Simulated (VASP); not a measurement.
A run of VASP 6.6.1:

File INCAR:

```
SYSTEM = InAs
ALGO     = Normal         ! electronic algorithm
EDIFF    = 1E-7           ! SCF threshold, eV
ENCUT    = 520            ! plane-wave cutoff, eV
GGA      = PE             ! functional
ISIF     = 2              ! what is computed and relaxed
ISMEAR   = -1             ! smearing method
LASPH    = .TRUE.         ! aspherical terms in the spheres
LCHARG   = .FALSE.        ! write CHGCAR
LREAL    = Auto         
LWAVE    = .FALSE.        ! write WAVECAR
NBANDS   = 86             ! bands
NELM     = 80             ! most SCF steps
PREC     = Accurate       ! precision mode
SIGMA    = 0.02           ! smearing width, eV
```

The input KPOINTS:

```
k-points
0
G
  2 2 2
  0 0 0
```

File POSCAR:

```
InAs
1.0
    7.0730821581      0.0000000000      0.0000000000
    0.0000000000      7.0730821581      0.0000000000
    0.0000000000      0.0000000000      7.0730821581
In As
8 8
Direct
    0.0012311465     -0.0008837731      0.0020423911
   -0.0052347759      0.0018871547      0.4976396317
    0.0023921679      0.5030907206      0.0032137333
    0.0028905362      0.4922361882      0.5010870680
    0.4989502343      0.0004306468      0.0011063070
    0.4999261879      0.0015498194      0.4968681151
    0.5025425862      0.5005612717     -0.0030805524
    0.4990821428      0.4997143990      0.5007869159
    0.2520516460      0.2517097865      0.2452924993
    0.2513954964      0.2448559145      0.7457864736
    0.2416602779      0.7490011966      0.2560885000
    0.2538510030      0.7543994090      0.7469589469
    0.7550735140      0.2503095483      0.2510970409
    0.7540846947      0.2469188058      0.7516035981
    0.7478899413      0.7548779840      0.2498534529
    0.7528401171      0.7524507536      0.7488617948
```

Potentials or basis: VASP PAW PBE potentials, release 64 (In_d, As).

Command:

```bash
$ cat potpaw_PBE.64/In_d/POTCAR potpaw_PBE.64/As/POTCAR > POTCAR
$ mpirun -np 1 vasp_std > vasp.out
```

Hardware: 1 thread of Intel Xeon 8259CL, on a shared host.

Problem. How long does it take, and how much memory?

Solution. It took 13 min on 1 thread of Intel Xeon 8259CL, with other jobs on the host, peak memory 0.46 GiB. Counts: scf iterations 18, k points 8.
